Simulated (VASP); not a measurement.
# CdSe (C2) in VASP: further runs, part 2 of 2

VASP 6.6.1. Earlier steps stand in the parts before.

**3. Single point, PBEsol (engineering shear strain xz -0.0733, normal strain along z -0.1000)**

Contents of INCAR:

```
SYSTEM = CdSe
PREC = Accurate
ENCUT = 520
EDIFF = 1E-6
ISMEAR = 0
SIGMA = 0.05
LREAL = .FALSE.
LASPH = .TRUE.
NELM = 60
ALGO = Normal
ISIF = 2
LWAVE = .FALSE.
LCHARG = .FALSE.
GGA = PS
NBANDS = 16
```

Contents of KPOINTS:

```
regular mesh
0
G
  10 10 10
  0 0 0
```

Contents of POSCAR:

```
CdSe
1.0
   -0.1114639971      2.7371786459      3.0413096065
    3.0413096065     -0.1114639971      3.0413096065
    2.9298456094      2.6257146488      0.0000000000
Cd Se
1 1
Direct
    0.0000000000      0.0000000000      0.0000000000
    0.7500000000      0.7500000000      0.7500000000
```

Potentials or basis: VASP PAW PBE potentials, release 64 (Cd, Se).

Command:

```console
$ cat potpaw_PBE.64/Cd/POTCAR potpaw_PBE.64/Se/POTCAR > POTCAR
$ mpirun -np 1 vasp_std > vasp.out
```

OUTCAR:

```text
SYSTEM = CdSe
   PREC = Accurate
   ENCUT = 520
   EDIFF = 1E-6
   ISMEAR = 0
   LREAL = .FALSE.
   LASPH = .TRUE.
   NELM = 60
   ISIF = 2
   GGA = PS

 ion  position               nearest neighbor table
   1  0.000  0.000  0.000-   2 2.49   2 2.49   2 2.61   2 2.61
   2  0.750  0.750  0.750-   1 2.49   1 2.49   1 2.61   1 2.61

  LATTYP: Found a base centered monoclinic cell.
 ALAT       =     5.4788944732
 B/A-ratio  =     1.1101909779
 C/A-ratio  =     0.7180748469
 COS(beta)  =    -0.6365445014

  Lattice vectors:

 A1 = (   0.1114639971,  -2.7371786459,   3.0413096065)
 A2 = (   0.1114639971,  -2.7371786459,  -3.0413096065)
 A3 = (   2.9298456094,   2.6257146488,   0.0000000000)

Analysis of symmetry for initial positions (statically):
=====================================================================
 Subroutine PRICEL returns:
 Original cell was already a primitive cell.

 Routine SETGRP: Setting up the symmetry group for a
 base centered monoclinic supercell.

 Subroutine GETGRP returns: Found  2 space group operations
 (whereof  2 operations were pure point group operations)
 out of a pool of  4 trial point group operations.

The static configuration has the point symmetry C_2 .

Analysis of symmetry for dynamics (positions and initial velocities):
=====================================================================
 Subroutine PRICEL returns:
 Original cell was already a primitive cell.

 Routine SETGRP: Setting up the symmetry group for a
 base centered monoclinic supercell.

 Subroutine GETGRP returns: Found  2 space group operations
 (whereof  2 operations were pure point group operations)
 out of a pool of  4 trial point group operations.

The dynamic configuration has the point symmetry C_2 .

 Subroutine INISYM returns: Found  2 space group operations
 (whereof  2 operations are pure point group operations),
 and found     1 'primitive' translations

----------------------------------------------------------------------------------------

                                     Primitive cell

  volume of cell :      50.5598

  direct lattice vectors                    reciprocal lattice vectors
    -0.111463997  2.737178646  3.041309607    -0.157943737  0.176238025  0.164402861
     3.041309607 -0.111463997  3.041309607     0.157943737 -0.176238025  0.164402861
     2.929845609  2.625714649  0.000000000     0.171353450  0.189647739 -0.164402861

  length of vectors
     4.093181560  4.302505371  3.934256310     0.288156843  0.288156843  0.303902238

  position of ions in fractional coordinates (direct lattice)
     0.000000000  0.000000000  0.000000000
     0.750000000  0.750000000  0.750000000

  ion indices of the primitive-cell ions
   primitive index   ion index
                 1           1
                 2           2

----------------------------------------------------------------------------------------

 KPOINTS: regular mesh

Automatic generation of k-mesh.
 Grid dimensions read from file:
 generate k-points for:   10   10   10

 Generating k-lattice:

  Cartesian coordinates                     Fractional coordinates (reciprocal lattice)
    -0.015794374  0.017623803  0.016440286     0.100000000  0.000000000  0.000000000
     0.015794374 -0.017623803  0.016440286     0.000000000  0.100000000  0.000000000
     0.017135345  0.018964774 -0.016440286    -0.000000000 -0.000000000  0.100000000

  Length of vectors
     0.028815684  0.028815684  0.030390224

  Shift w.r.t. Gamma in fractional coordinates (k-lattice)
     0.000000000  0.000000000  0.000000000

 Subroutine IBZKPT returns following result:
 ===========================================

 Found    282 irreducible k-points:

 Following reciprocal coordinates:
            Coordinates               Weight
  0.000000  0.000000  0.000000      1.000000
  0.100000 -0.000000  0.000000      4.000000
  0.200000 -0.000000  0.000000      4.000000
  0.300000  0.000000  0.000000      4.000000
  0.400000  0.000000  0.000000      4.000000
  0.500000  0.000000  0.000000      2.000000
[... 16 lines left out ...]
  0.300000  0.300000  0.000000      2.000000
  0.400000  0.300000 -0.000000      4.000000
 [... further k-points ...]
   k-points           NKPTS =    282   k-points in BZ     NKDIM =    282   number of bands    NBANDS=     16
   number of dos      NEDOS =    301   number of ions     NIONS =      2
   total plane-waves  NPLWV =  28800
   dimension x,y,z NGX =    30 NGY =   32 NGZ =   30
   dimension x,y,z NGXF=    60 NGYF=   64 NGZF=   60
   ions per type =               1   1
   NGX,Y,Z   is equivalent  to a cutoff of  12.18, 12.36, 12.68 a.u.
   NGXF,Y,Z  is equivalent  to a cutoff of  24.37, 24.73, 25.35 a.u.
 SYSTEM =  CdSe
   PREC   = accura    normal or accurate (medium, high low for compatibility)
   ISTART =      0    job   : 0-new  1-cont  2-samecut
   ICHARG =      2    charge: 1-file 2-atom 10-const
   ISPIN  =      1    spin polarized calculation?
   LNONCOLLINEAR =      F non collinear calculations
   LSORBIT =      F    spin-orbit coupling
   LASPH  =      T    aspherical Exc in radial PAW
   ENCUT  =  520.0 eV  38.22 Ry    6.18 a.u.   7.61  8.00  7.32*2*pi/ulx,y,z
   NELM   =     60;   NELMIN=  2; NELMDL= -5     # of ELM steps
   EDIFF  = 0.1E-05   stopping-criterion for ELM
   LREAL  =      F    real-space projection
   EDIFFG = 0.1E-04   stopping-criterion for IOM
   NSW    =      0    number of steps for IOM
   IBRION =     -1    ionic relax: 0-MD 1-quasi-New 2-CG
   NFREE  =      0    steps in history (QN), initial steepest desc. (CG)
   ISIF   =      2    stress and relaxation
   ISYM   =      2    0-nonsym 1-usesym 2-fastsym
   POTIM  = 0.5000    time-step for ionic-motion
   TEBEG  =    0.0;   TEEND  =   0.0 temperature during run
   PSTRESS=    0.0 pullay stress
   NELECT =      18.0000    total number of electrons
   NUPDOWN=      -1.0000    fix difference up-down
   EMIN   =  10.00;   EMAX   =-10.00  energy-range for DOS
   EFERMI =   0.00;   METHOD = LEGACY
   ISMEAR =     0;   SIGMA  =   0.05  broadening in eV -4-tet -1-fermi 0-gaus
   EFERMI_NEDOS =   21; number of points for ismear=-14 and -15
   IALGO  =     38    algorithm
   IMIX   =      4    mixing-type and parameters
     AMIX     =   0.40;   BMIX     =  1.00
     AMIX_MAG =   1.60;   BMIX_MAG =  1.00
  volume/ion in A,a.u.               =      25.28       170.60
  Fermi-wavevector in a.u.,A,eV,Ry     =   1.160283  2.192616 18.316918  1.346256
  Thomas-Fermi vector in A             =   2.296867
   LORBIT       =      0    0 simple, 1 ext, 2 COOP (PROOUT), +10 PAW based schemes
   GGA     = PS    functional components
   LHFCALC =     F    Hartree Fock is set to
   AEXX    =    0.0000 exact exchange contribution
   IVDW    =     0    specifies the selected vdW correction
   LEPSILON=     F    determine dielectric tensor
   LRPA    =     F    only Hartree local field effects (RPA)
 non-spin polarized calculation
 Gauss-broadening in eV      SIGMA  =   0.05
  energy-cutoff  :      520.00
  volume of cell :       50.56
 maximum number of plane-waves:      1379
   NGX = 15   NGY = 15   NGZ = 15

 number of electron      17.9999996 magnetization

 Free energy of the ion-electron system (eV)
  ---------------------------------------------------
  ext. energy  EPLUGINS =         0.00000000
  ---------------------------------------------------
  free energy    TOTEN  =        -5.97731946 eV

  energy without entropy =       -5.97731946  energy(sigma->0) =       -5.97731946

 E-fermi :   2.1767     XC(G=0):  -9.6045

 val. band max:        1.9809200891   @ k =   0.0000   0.0000   0.0000
 cond. band min:       2.3692208396   @ k =   0.0000   0.0000   0.0000
 fundamental gap:      0.3883007505
 Fermi energy:         2.1767311164

 k-point     1 :       0.0000    0.0000    0.0000
  band No.  band energies     occupation
      1     -11.5654      2.00000
      2      -6.6630      2.00000
      3      -6.6434      2.00000
      4      -6.5736      2.00000
      5      -6.1566      2.00000
      6      -6.0996      2.00000
[... 8 lines left out ...]
     15      12.2288      0.00000
     16      13.2119      0.00000
[... 419 lines left out ...]
 k-point    24 :       0.4000    0.3000   -0.0000
  band No.  band energies     occupation
      1     -11.0687      2.00000
      2      -6.4700      2.00000
      3      -6.4125      2.00000
      4      -6.2600      2.00000
      5      -6.0872      2.00000
      6      -5.9746      2.00000
[... 8 lines left out ...]
     15      13.8509      0.00000
     16      15.9385      0.00000

 [... further k-points ...]

------------------------ aborting loop because EDIFF is reached ----------------------------------------

  FORCE on cell =-STRESS in cart. coord.  units (eV):
  Direction    XX          YY          ZZ          XY          YZ          ZX
  --------------------------------------------------------------------------------------
  -------------------------------------------------------------------------------------
  Total        2.4197090      2.5366282      2.4083076      1.6460370      0.0000000      0.0000000
  in kB       76.6775058     80.3825248     76.3162102     52.1608202      0.0000000      0.0000000
  external PRESSURE =      77.7920803 kB  Pullay stress =       0.0000000 kB

 VOLUME and BASIS-vectors are now :
 -----------------------------------------------------------------------------
  energy-cutoff  :      520.00
  volume of cell :       50.56
      direct lattice vectors                 reciprocal lattice vectors
    -0.111463997  2.737178646  3.041309607    -0.157943737  0.176238025  0.164402861
     3.041309607 -0.111463997  3.041309607     0.157943737 -0.176238025  0.164402861
     2.929845609  2.625714649  0.000000000     0.171353450  0.189647739 -0.164402861

 POSITION                                       TOTAL-FORCE (eV/Angst)
 -----------------------------------------------------------------------------------
      0.00000      0.00000      0.00000        -0.000000      0.000000      0.846644
      4.39477      3.93857      4.56196         0.000000     -0.000000     -0.846644
 -----------------------------------------------------------------------------------
    total drift:                                0.000001     -0.000000     -0.000052

  FREE ENERGIE OF THE ION-ELECTRON SYSTEM (eV)
  ---------------------------------------------------
  free  energy   TOTEN  =        -5.9773194591 eV

  energy  without entropy=       -5.9773194591  energy(sigma->0) =       -5.97731946
```

OSZICAR:

```text
N       E                     dE             d eps       ncg     rms          rms(c)
DAV:   1     0.107928787167E+03    0.10793E+03   -0.89507E+03  9232   0.102E+03
DAV:   2    -0.251123176663E+01   -0.11044E+03   -0.10424E+03 10936   0.252E+02
DAV:   3    -0.635426291532E+01   -0.38430E+01   -0.38371E+01 10784   0.491E+01
DAV:   4    -0.636882417738E+01   -0.14561E-01   -0.14561E-01 11600   0.303E+00
DAV:   5    -0.636890633245E+01   -0.82155E-04   -0.82155E-04 11008   0.198E-01    0.774E+00
DAV:   6    -0.600577674850E+01    0.36313E+00   -0.56062E-01 13256   0.107E+01    0.592E+00
DAV:   7    -0.597871547516E+01    0.27061E-01   -0.16337E-01 11416   0.286E+00    0.244E+00
DAV:   8    -0.597748965072E+01    0.12258E-02   -0.18081E-02 10240   0.173E+00    0.257E-01
DAV:   9    -0.597729061492E+01    0.19904E-03   -0.16598E-03 11688   0.593E-01    0.562E-02
DAV:  10    -0.597730243363E+01   -0.11819E-04   -0.14786E-04 11512   0.158E-01    0.335E-02
DAV:  11    -0.597731984899E+01   -0.17415E-04   -0.32017E-05 10760   0.459E-02    0.111E-02
DAV:  12    -0.597731945911E+01    0.38988E-06   -0.31047E-06 10960   0.268E-02
   1 F= -.59773195E+01 E0= -.59773195E+01  d E =-.164836E-10
```

Run time: 1.7 min. Hardware: 1 thread of AMD EPYC 9R45 (Zen 5), shared host; peak memory 0.33 GiB.

What came out:

```yaml
Free_energy: -5.9773 eV
Pressure: 7.8 GPa
Largest_force: 0.847 eV/Å
Band_gap_on_the_k_mesh: 0.39 eV
```

Forces on the atoms (eV/Å):
```
Cd   0.000  0.000  0.847
Se   0.000  0.000 -0.847
```

Levels at points of the mesh, in eV from the valence-band top:
```
           k point  band 6  band 7  band 8  band 9  band 10  band 11  band 12  band 13
(0.00, 0.00, 0.00)   -8.08   -0.43   -0.43    0.00     0.39     5.10     5.70     6.24
(0.50, 0.00, 0.00)   -7.77   -5.35   -1.29   -0.77     2.17     5.79     7.06     7.26
(0.50, 0.50, 0.00)   -7.73   -5.09   -2.69   -1.91     2.51     4.03     8.83     9.75
(0.00, 0.00, 0.50)   -7.70   -5.35   -1.57   -1.07     1.89     5.63     6.35     7.43
(0.50, 0.00, 0.50)   -7.51   -4.45   -2.83   -2.81     2.30     2.81     9.43    10.27
(0.00, 0.50, 0.50)   -7.73   -5.09   -2.41   -2.21     2.68     3.82     8.65     9.71
```

Caveat: the cell differs from its parent crystal (engineering shear strain xz -0.0733, normal strain along z -0.1000); the cell stands under pressure; semilocal functionals underestimate gaps, and a narrow one can read as zero; the PAW data sets were made with another functional, which shifts forces and pressure a little.
